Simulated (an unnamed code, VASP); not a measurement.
## Co in VASP and in the unnamed code

```
Co
1.0
     0.00000    2.51730    2.51730
     2.51730    0.00000    2.51730
     2.51730    2.51730    0.00000
Co
2
Cartesian
  0.6293 0.6293 0.6293
  4.4053 4.4053 4.4053
```

Alike in both runs: task single point; functional r2SCAN; k mesh 12 × 12 × 12; occupations fermi-dirac, width 0.05 eV; collinear spin.

```csv
,VASP,unnamed code
version,VASP 6.6.1,unnamed code
potentials or method,"VASP PAW PBE potentials, release 64 (Co)","plane waves (500 eV) with PAW, scalar-relativistic"
plane-wave cutoff (eV),520,500
valence electrons in the cell,18,34
```

|  | VASP | unnamed code | unnamed code less VASP |
| --- | --- | --- | --- |
| pressure (GPa) | -0.5 | 0.0 | +0.51 |
| net moment per atom (μB) | 1.82 | 1.84 | +0.012 |
| size of the moment on the site where the two differ most (μB) | 1.83 | 1.92 | +0.081 |

VASP's potentials were made for PBE, not for r2SCAN. Site moments also hang on the region over which each program counts them. VASP's potentials hold 18 valence electrons a cell and the unnamed code's 34, so a difference there can come from the potentials and not from the codes. The unnamed code's warnings: stability check not made.

Cost of the runs:

- unnamed code: 32 s of wall time on 1 thread of an Intel Xeon Platinum 8259CL (Skylake/Cascade Lake), started by `dft run input.yaml --threads 1 --pin off --max-ram 3584MiB --backend cpu --events-out ev --progress --plain --runs-dir out`.

Each time is that of a single run on a host shared with other jobs, which can slow it. A run may also have computed things that aren't shown. The unnamed code was a development build.
